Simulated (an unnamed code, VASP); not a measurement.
One calculation of Hf, two programs

```xyz
2
Lattice="3.2048 0.0000 0.0000 -1.6024 2.7754 0.0000 0.0000 0.0000 5.0676" Properties=species:S:1:pos:R:3 pbc="T T T"
Hf    0.0000    1.8503    3.8007
Hf    1.6024    0.9251    1.2669
```

Alike in both runs: functional PBE; k mesh 15 × 15 × 8; occupations gaussian, width 0.1 eV; no spin polarisation.

The unnamed code relaxed the structure, and its values are those at the end. VASP's run is a single point on that final structure, the one shown.

|  | VASP | unnamed code |
| --- | --- | --- |
| version | VASP 6.6.1 | unnamed code |
| potentials or method | VASP PAW PBE potentials, release 64 (Hf_pv) | scalar-relativistic, plane waves, PAW |
| plane-wave cutoff (eV) | 520 | 420 |
| valence electrons in the cell | 20 | 52 |

```csv
,VASP,unnamed code,unnamed code less VASP
gap on the k mesh at the Fermi level (eV),none,none,-
pressure (GPa),-0.4,0.0,+0.44
```

A gap of «none» marks a metal or a gap that the smearing closes. The functional is the same, so the differences come from potentials, cutoffs and numerics. VASP's potentials hold 20 valence electrons a cell and the unnamed code's 52, so a difference there can come from the potentials and not from the codes.

Spin-orbit coupling is off throughout.

Run times:

- unnamed code: 22 s of wall time on 2 threads of an Arm Neoverse V1, started by `dft run input.yaml --threads 2 --pin off --max-ram 5632MiB --backend cpu --events-out ev --progress --plain --runs-dir out`.

Each run was timed once on a shared host, so it is rough. The unnamed code's time covers its whole relaxation, of 4 steps. The unnamed code was a development build. These times show the scale of the cost.
